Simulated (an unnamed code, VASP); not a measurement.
## HCl: VASP beside the unnamed code

The input INCAR:

```
SYSTEM = HCl
  PREC = Accurate
  ENCUT = 520
  EDIFF = 1E-6
  ISMEAR = 0
  SIGMA = 0.15
  LREAL = .FALSE.
  LASPH = .TRUE.
  NELM = 60
  ALGO = Normal
  ISIF = 2
  LWAVE = .FALSE.
  LCHARG = .FALSE.
  NBANDS = 11
```

Contents of KPOINTS:

```
Automatic mesh
0
G
  16 16 16
  0 0 0
```

Contents of POSCAR:

```
HCl
1.0
    0.0000000000      2.6690625000      2.8743750000
    2.6690625000      0.0000000000      2.8743750000
    2.6690625000      2.6690625000      0.0000000000
H Cl
1 1
Direct
    0.0000000000      0.0000000000      0.0000000000
    0.5000000000      0.5000000000      0.5000000000
```

Input for the unnamed code:

```yaml
crystal:
  lattice:
    - [0.0, 2.6690625, 2.874375]
    - [2.6690625, 0.0, 2.874375]
    - [2.6690625, 2.6690625, 0.0]
  atoms:
    - { symbol: H, position: [0.0, 0.0, 0.0] }
    - { symbol: Cl, position: [0.5, 0.5, 0.5] }
basis:
  ecutwfc: 420
kpoints:
  mp_grid: { grid: [16, 16, 16] }
hamiltonian:
  xc: lda
scf:
  occupations: { method: gaussian, width: 0.15 }
output:
  forces: true
  stress: true
  eigenvalues: true
```

Change from the starting cell: strain -0.025 along x and y, +0.050 along z, atoms carried along.

Alike in both runs: task single point; functional LDA; k mesh 16 × 16 × 16; occupations gaussian, width 0.15 eV; no spin polarisation.

|  | VASP | unnamed code |
| --- | --- | --- |
| version | VASP 6.6.1 | unnamed code |
| potentials or method | VASP PAW LDA potentials, release 64 (H, Cl) | scalar-relativistic, plane waves, PAW |
| plane-wave cutoff (eV) | 520 | 420 |
| valence electrons in the cell | 8 | 8 |

|  | VASP | unnamed code | unnamed code less VASP |
| --- | --- | --- | --- |
| gap on the k mesh at the Fermi level (eV) | none | none | - |
| pressure (GPa) | -11.4 | -11.3 | +0.07 |
| traceless stress, the component that is largest in VASP (GPa) | 3.35 | 3.35 | -0.004 |

LDA's correlation is that of Perdew and Zunger in VASP and of Perdew and Wang (1992) in the unnamed code. A gap of «none» marks a metal or a gap that the smearing closes.
